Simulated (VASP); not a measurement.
# NbP (I4_1md) in VASP: further runs, part 2 of 2

VASP 6.6.1. The steps go on from the part before.

### Step 4. Single point, PBEsol (biaxial strain in the a-b plane: +1.0 %, then relaxed in part)

INCAR reads:

```
SYSTEM = NbP
ALGO = Normal
EDIFF = 1E-6
ENCUT = 520
GGA = PS
ISIF = 2
ISMEAR = 0
LASPH = .TRUE.
LCHARG = .TRUE.
LELF = .TRUE.
LREAL = .FALSE.
LVHAR = .TRUE.
LWAVE = .FALSE.
NBANDS = 46
NELM = 100
PREC = Accurate
SIGMA = 0.1
```

KPOINTS reads:

```
k-points
0
G
  10 10 4
  0 0 0
```

POSCAR reads:

```
NbP
1.0
    3.3534525354      0.0000000000      0.0000000000
    0.0000000000      3.3534525354      0.0000000000
    0.0000000000      0.0000000000     11.1858173569
Nb P
4 4
Direct
    0.5000000000      0.5000000000      0.0006125856
    0.0000000000      0.5000000000      0.7506125856
    0.0000000000      0.0000000000      0.5006125856
    0.5000000000      0.0000000000      0.2506125856
    0.0000000000      0.0000000000      0.0820159894
    0.5000000000      0.0000000000      0.8320159894
    0.5000000000      0.5000000000      0.5820159894
    0.0000000000      0.5000000000      0.3320159894
```

Potentials or basis: VASP PAW PBE potentials, release 64 (Nb_sv, P).

Run with:

```console
$ cat potpaw_PBE.64/Nb_sv/POTCAR potpaw_PBE.64/P/POTCAR > POTCAR
$ mpirun -np 1 vasp_std > vasp.out
```

OUTCAR:

```text
SYSTEM = NbP
   EDIFF = 1E-6
   ENCUT = 520
   GGA = PS
   ISIF = 2
   ISMEAR = 0
   LASPH = .TRUE.
   LREAL = .FALSE.
   NELM = 100
   PREC = Accurate

 ion  position               nearest neighbor table
   1  0.500  0.500  0.001-   6 2.52   6 2.52   5 2.54   5 2.54   5 2.54   5 2.54
   2  0.000  0.500  0.751-   7 2.52   7 2.52   6 2.54   6 2.54   6 2.54   6 2.54
   3  0.000  0.000  0.501-   8 2.52   8 2.52   7 2.54   7 2.54   7 2.54   7 2.54
   4  0.500  0.000  0.251-   5 2.52   5 2.52   8 2.54   8 2.54   8 2.54   8 2.54
   5  0.000  0.000  0.082-   4 2.52   4 2.52   1 2.54   1 2.54   1 2.54   1 2.54
   6  0.500  0.000  0.832-   1 2.52   1 2.52   2 2.54   2 2.54   2 2.54   2 2.54
   7  0.500  0.500  0.582-   2 2.52   2 2.52   3 2.54   3 2.54   3 2.54   3 2.54
[... 1408 lines left out ...]
  external PRESSURE =     -27.2971074 kB  Pullay stress =       0.0000000 kB

 VOLUME and BASIS-vectors are now :
 -----------------------------------------------------------------------------
  energy-cutoff  :      520.00
  volume of cell :      125.79
      direct lattice vectors                 reciprocal lattice vectors
     3.353452535  0.000000000  0.000000000     0.298200135  0.000000000  0.000000000
     0.000000000  3.353452535  0.000000000     0.000000000  0.298200135  0.000000000
     0.000000000  0.000000000 11.185817357     0.000000000  0.000000000  0.089398921

 POSITION                                       TOTAL-FORCE (eV/Angst)
 -----------------------------------------------------------------------------------
      1.67673      1.67673      0.00685        -0.000000     -0.000000     -0.001995
      0.00000      1.67673      8.39622         0.000000      0.000000     -0.001995
      0.00000      0.00000      5.59976        -0.000000     -0.000000     -0.001995
      1.67673      0.00000      2.80331        -0.000000      0.000000     -0.001995
      0.00000      0.00000      0.91742         0.000000     -0.000000      0.001995
      1.67673      0.00000      9.30678         0.000000     -0.000000      0.001995
      1.67673      1.67673      6.51032         0.000000      0.000000      0.001995
      0.00000      1.67673      3.71387         0.000000     -0.000000      0.001995
 -----------------------------------------------------------------------------------
    total drift:                                0.000000      0.000000      0.000118

  FREE ENERGIE OF THE ION-ELECTRON SYSTEM (eV)
  ---------------------------------------------------
  free  energy   TOTEN  =       -75.6357982472 eV

  energy  without entropy=      -75.6267265854  energy(sigma->0) =      -75.63126242
```

OSZICAR:

```text
N       E                     dE             d eps       ncg     rms          rms(c)
DAV:   1     0.782717637266E+03    0.78272E+03   -0.37756E+04  5796   0.157E+03
DAV:   2    -0.946579579808E+01   -0.79218E+03   -0.77427E+03  7102   0.607E+02
DAV:   3    -0.757152850475E+02   -0.66249E+02   -0.65275E+02  9712   0.132E+02
DAV:   4    -0.800593119758E+02   -0.43440E+01   -0.43236E+01  9704   0.293E+01
DAV:   5    -0.802989677758E+02   -0.23966E+00   -0.23928E+00  9558   0.754E+00    0.187E+01
DAV:   6    -0.756501786959E+02    0.46488E+01   -0.21396E+01  8584   0.223E+01    0.690E+00
DAV:   7    -0.756461807786E+02    0.39979E-02   -0.16074E+00  9056   0.486E+00    0.385E+00
DAV:   8    -0.756344604356E+02    0.11720E-01   -0.16739E-01  8624   0.201E+00    0.781E-01
DAV:   9    -0.756354283664E+02   -0.96793E-03   -0.19691E-02  9720   0.765E-01    0.455E-01
DAV:  10    -0.756359116250E+02   -0.48326E-03   -0.62136E-03  7790   0.535E-01    0.131E-01
DAV:  11    -0.756358012029E+02    0.11042E-03   -0.56277E-04  8352   0.174E-01    0.323E-02
DAV:  12    -0.756358010829E+02    0.11992E-06   -0.38353E-05 10030   0.333E-02    0.111E-02
DAV:  13    -0.756357987331E+02    0.23499E-05   -0.40956E-06  6560   0.123E-02    0.485E-03
DAV:  14    -0.756357982472E+02    0.48587E-06   -0.49355E-07  4810   0.566E-03
   1 F= -.75635798E+02 E0= -.75631262E+02  d E =-.907166E-02
```

Wall time 3.4 min (1 thread of Intel Xeon 6975P-C (Granite Rapids), shared host); peak memory 0.41 GiB.

Results:

- Free energy: -75.6358 eV
- Pressure: -2.7 GPa
- Band gap on the k mesh: zero (bands 36 and 37 overlap by 0.03 eV)

Caveat: the cell differs from its parent crystal (biaxial strain in the a-b plane: +1.0 %, then relaxed in part); the PAW data sets were made with another functional, which shifts forces and pressure a little.

### Step 5. Single point, PBEsol (biaxial strain in the a-b plane: +1.0 %)

INCAR reads:

```
PREC     = Accurate       # precision mode
ENCUT    = 520            # plane-wave cutoff, eV
EDIFF    = 1E-6           # SCF threshold, eV
ISMEAR   = 0              # smearing method
SIGMA    = 0.1            # smearing width, eV
LREAL    = False          # projectors in reciprocal space
LASPH    = True           # aspherical terms in the spheres
NELM     = 100            # most SCF steps
ALGO     = Normal         # electronic algorithm
ISIF     = 2              # what is computed and relaxed
LWAVE    = False          # write WAVECAR
LCHARG   = False          # write CHGCAR
GGA      = PS             # functional
NBANDS   = 46             # bands
```

KPOINTS reads:

```
Automatic mesh
0
Gamma
  10 10 4
```

POSCAR reads:

```
NbP
1.0
    3.3534525354      0.0000000000      0.0000000000
    0.0000000000      3.3534525354      0.0000000000
    0.0000000000      0.0000000000     11.2226455648
Nb P
4 4
Direct
    0.5000000000      0.5000000000      0.0001874492
    0.0000000000      0.5000000000      0.7501874492
    0.0000000000      0.0000000000      0.5001874492
    0.5000000000      0.0000000000      0.2501874492
    0.0000000000      0.0000000000      0.0824411258
    0.5000000000      0.0000000000      0.8324411258
    0.5000000000      0.5000000000      0.5824411258
    0.0000000000      0.5000000000      0.3324411258
```

Run with:

```console
$ cat potpaw_PBE.64/Nb_sv/POTCAR potpaw_PBE.64/P/POTCAR > POTCAR
$ mpirun -np 1 vasp_std > vasp.out
```

It took 2.9 min on 1 thread of Intel Xeon 6975P-C (Granite Rapids), shared host; peak memory 0.42 GiB.

Results (log left out):

* Free energy: -75.6331 eV
* Pressure: -3.3 GPa
* Largest force: 0.084 eV/Å
* Band gap on the k mesh: zero (bands 36 and 37 overlap by 0.05 eV)

Forces in eV/Å, atoms in the order of the input:
```
Nb   0.000  0.000  0.084
Nb   0.000  0.000  0.084
Nb   0.000  0.000  0.084
Nb   0.000  0.000  0.084
P    0.000  0.000 -0.084
P    0.000  0.000 -0.084
P    0.000  0.000 -0.084
P    0.000  0.000 -0.084
```

Stress tensor (GPa, compression positive):
```
-4.47  0.00  0.00
 0.00 -4.47  0.00
 0.00  0.00 -0.83
```

Levels at points of the mesh, in eV from the Fermi level:
| k point | band 32 | band 33 | band 34 | band 35 | band 36 | band 37 | band 38 | band 39 | band 40 | band 41 |
| --- | --- | --- | --- | --- | --- | --- | --- | --- | --- | --- |
| (0.00, 0.00, 0.00) | -1.64 | -1.40 | -1.40 | -0.60 | -0.60 | 0.73 | 1.13 | 1.13 | 1.60 | 2.41 |
| (0.50, 0.00, 0.00) | -1.97 | -1.48 | -1.48 | -0.13 | -0.13 | 0.08 | 0.08 | 1.55 | 1.55 | 2.51 |
| (0.50, 0.50, 0.00) | -2.79 | -0.49 | -0.49 | -0.49 | -0.49 | 2.94 | 2.94 | 2.94 | 2.94 | 3.14 |
| (0.00, 0.00, 0.50) | -2.03 | -0.96 | -0.96 | -0.96 | -0.96 | 0.84 | 0.84 | 1.45 | 1.45 | 2.76 |
| (0.50, 0.00, 0.50) | -1.84 | -1.49 | -1.49 | 0.00 | 0.00 | 0.02 | 0.02 | 1.32 | 1.32 | 2.53 |
| (0.50, 0.50, 0.50) | -2.83 | -0.48 | -0.48 | -0.48 | -0.48 | 2.95 | 2.95 | 2.95 | 2.95 | 3.13 |

Caveat: the cell differs from its parent crystal (biaxial strain in the a-b plane: +1.0 %); the cell stands under tension; the PAW data sets were made with another functional, which shifts forces and pressure a little.

### Step 6. Summary

| level | cell | k mesh | smearing | gap on the mesh (eV) | pressure (GPa) |
| --- | --- | --- | --- | --- | --- |
| PBEsol | a = 3.320, b = 3.320, c = 11.290 Å, 8 atoms, atomic positions A | 14 × 14 × 4 | gaussian 0.15 eV | none | -0.2 |
| PBEsol+D3(BJ) | a = 3.320, b = 3.320, c = 11.290 Å, 8 atoms, atomic positions A | 14 × 14 × 4 | gaussian 0.15 eV | none | -6.5 |
| PBEsol | a = 3.353, b = 3.353, c = 11.186 Å, 8 atoms, atomic positions B | 10 × 10 × 4 | gaussian 0.1 eV | none | -2.7 |
| PBEsol | a = 3.353, b = 3.353, c = 11.223 Å, 8 atoms, atomic positions A | 10 × 10 × 4 | gaussian 0.1 eV | none | -3.3 |

Alike in all rows: task single point; potentials or basis VASP PAW PBE potentials, release 64 (Nb_sv, P); no spin polarisation; cutoff (eV) 520.

Caveats: the PAW data sets were made with another functional, which shifts forces and pressure a little; the cell stands under tension (at least some runs).

Total energies depend on the potentials used, so only differences within one code and one set of settings carry meaning.
